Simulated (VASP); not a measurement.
# TePb (Fm-3m) in VASP: a series of runs, part 2 of 2

VASP 6.6.1. Earlier steps stand in the parts before.

### Step 3. Single point, PBE+D3(BJ) (27.09 Å³/atom)

This run uses another cell than the first one, of 27.09 Å³/atom.

INCAR

```
SYSTEM = TePb
PREC = Accurate
ENCUT = 500
EDIFF = 1E-6
ISMEAR = 0
SIGMA = 0.05
LREAL = .FALSE.
LASPH = .TRUE.
NELM = 120
ALGO = Normal
ISIF = 2
LWAVE = .FALSE.
LCHARG = .FALSE.
GGA = PE
IVDW = 12
NBANDS = 17
GGA_COMPAT = .FALSE.
```

KPOINTS

```
Automatic mesh
0
G
  10 10 10
  0 0 0
```

POSCAR

```
TePb
1.0
    0.0000000000      3.0033885768      3.0033885768
    3.0033885768      0.0000000000      3.0033885768
    3.0033885768      3.0033885768      0.0000000000
Te Pb
1 1
Direct
    0.5000000000      0.5000000000      0.5000000000
    0.0000000000      0.0000000000      0.0000000000
```

Potentials or basis: VASP PAW PBE potentials, release 64 (Te, Pb_d).

Command:

```sh
$ cat potpaw_PBE.64/Te/POTCAR potpaw_PBE.64/Pb_d/POTCAR > POTCAR
$ mpirun -np 1 vasp_std > vasp.out
```

OUTCAR:

```text
SYSTEM = TePb
   PREC = Accurate
   ENCUT = 500
   EDIFF = 1E-6
   ISMEAR = 0
   LREAL = .FALSE.
   LASPH = .TRUE.
   NELM = 120
   ISIF = 2
   GGA = PE
   IVDW = 12
 IVDW          = 12

 ion  position               nearest neighbor table
   1  0.500  0.500  0.500-   2 3.00   2 3.00   2 3.00   2 3.00   2 3.00   2 3.00
   2  0.000  0.000  0.000-   1 3.00   1 3.00   1 3.00   1 3.00   1 3.00   1 3.00

  LATTYP: Found a face centered cubic cell.
 ALAT       =     6.0067771536

  Lattice vectors:

 A1 = (   0.0000000000,   3.0033885768,   3.0033885768)
 A2 = (   3.0033885768,   0.0000000000,   3.0033885768)
 A3 = (   3.0033885768,   3.0033885768,   0.0000000000)

[... 664 lines left out ...]

 Edisp (eV)   -1.00796

 E8    (eV) :    -0.4877

  FORCE on cell =-STRESS in cart. coord.  units (eV):
  Direction    XX          YY          ZZ          XY          YZ          ZX
  --------------------------------------------------------------------------------------
  -------------------------------------------------------------------------------------
  Total       5.36569     5.36569     5.36569     0.00000    -0.00000     0.00000
  in kB     158.66158   158.66158   158.66158     0.00000    -0.00000     0.00000
  external pressure =      158.66 kB  Pullay stress =        0.00 kB

 VOLUME and BASIS-vectors are now :
 -----------------------------------------------------------------------------
  energy-cutoff  :      500.00
  volume of cell :       54.18
      direct lattice vectors                 reciprocal lattice vectors
     0.000000000  3.003388577  3.003388577    -0.166478625  0.166478625  0.166478625
     3.003388577  0.000000000  3.003388577     0.166478625 -0.166478625  0.166478625
     3.003388577  3.003388577  0.000000000     0.166478625  0.166478625 -0.166478625

 POSITION                                       TOTAL-FORCE (eV/Angst)
 -----------------------------------------------------------------------------------
      3.00339      3.00339      3.00339         0.000000     -0.000000      0.000000
      0.00000      0.00000      0.00000        -0.000000      0.000000     -0.000000
 -----------------------------------------------------------------------------------
    total drift:                                0.000000     -0.000000     -0.000000

  FREE ENERGIE OF THE ION-ELECTRON SYSTEM (eV)
  ---------------------------------------------------
  free  energy   TOTEN  =        -7.7592566813 eV

  energy  without entropy=       -7.7591835985  energy(sigma->0) =       -7.75922014
```

OSZICAR:

```text
N       E                     dE             d eps       ncg     rms          rms(c)
DAV:   1     0.151275933277E+03    0.15128E+03   -0.91528E+03  1614   0.117E+03
DAV:   2     0.283953534142E+01   -0.14844E+03   -0.14382E+03  1669   0.306E+02
DAV:   3    -0.658050492017E+01   -0.94200E+01   -0.93598E+01  2137   0.832E+01
DAV:   4    -0.680651965422E+01   -0.22601E+00   -0.22589E+00  2060   0.137E+01
DAV:   5    -0.681568769397E+01   -0.91680E-02   -0.91677E-02  2304   0.254E+00    0.597E+00
DAV:   6    -0.675556716572E+01    0.60121E-01   -0.10568E-01  2338   0.292E+00    0.371E+00
DAV:   7    -0.675170349638E+01    0.38637E-02   -0.63870E-02  2217   0.156E+00    0.737E-01
DAV:   8    -0.675115177160E+01    0.55172E-03   -0.87961E-03  2045   0.944E-01    0.240E-01
DAV:   9    -0.675128956167E+01   -0.13779E-03   -0.50974E-04  2213   0.220E-01    0.258E-02
DAV:  10    -0.675129283837E+01   -0.32767E-05   -0.20016E-05  2148   0.439E-02    0.124E-02
DAV:  11    -0.675129679578E+01   -0.39574E-05   -0.10769E-05  1909   0.364E-02    0.725E-03
DAV:  12    -0.675129666272E+01    0.13306E-06   -0.27493E-07  1252   0.635E-03
   1 F= -.77592567E+01 E0= -.77592201E+01  d E =-.730828E-04
```

stdout:

```text
POSCAR found type information on POSCAR TePb
 POSCAR found :  2 types and       2 ions
 scaLAPACK will be used
 LDA part: xc-table for (Slater+PW92), standard interpolation
 POSCAR, INCAR and KPOINTS ok, starting setup
 FFT: planning ... GRIDC
 FFT: planning ... GRID_SOFT
 FFT: planning ... GRID
 WAVECAR not read
 entering main loop
```

It took 35 s on 1 thread of Intel Xeon (Emerald Rapids), shared host; peak memory 0.21 GiB.

Results:

* Free energy: -7.7593 eV
* Pressure: 15.9 GPa
* Band gap on the k mesh: 0.11 eV
* Dispersion energy per atom: -0.504 eV

Levels at points of the mesh, in eV from the valence-band top:
| k point | band 7 | band 8 | band 9 | band 10 | band 11 | band 12 | band 13 | band 14 |
| --- | --- | --- | --- | --- | --- | --- | --- | --- |
| (0.00, 0.00, 0.00) | -5.06 | -2.42 | -2.42 | -2.42 | 4.11 | 4.11 | 4.11 | 5.09 |
| (0.50, 0.00, 0.00) | -10.18 | -1.75 | -1.75 | 0.00 | 0.11 | 0.47 | 0.47 | 8.52 |
| (0.50, 0.50, 0.00) | -7.86 | -6.58 | -4.36 | -4.36 | 2.09 | 6.16 | 6.16 | 7.89 |

Caveat: the cell stands under pressure; spin-orbit coupling is left out, which moves the levels of the heavy elements. A k mesh can miss the band edges.
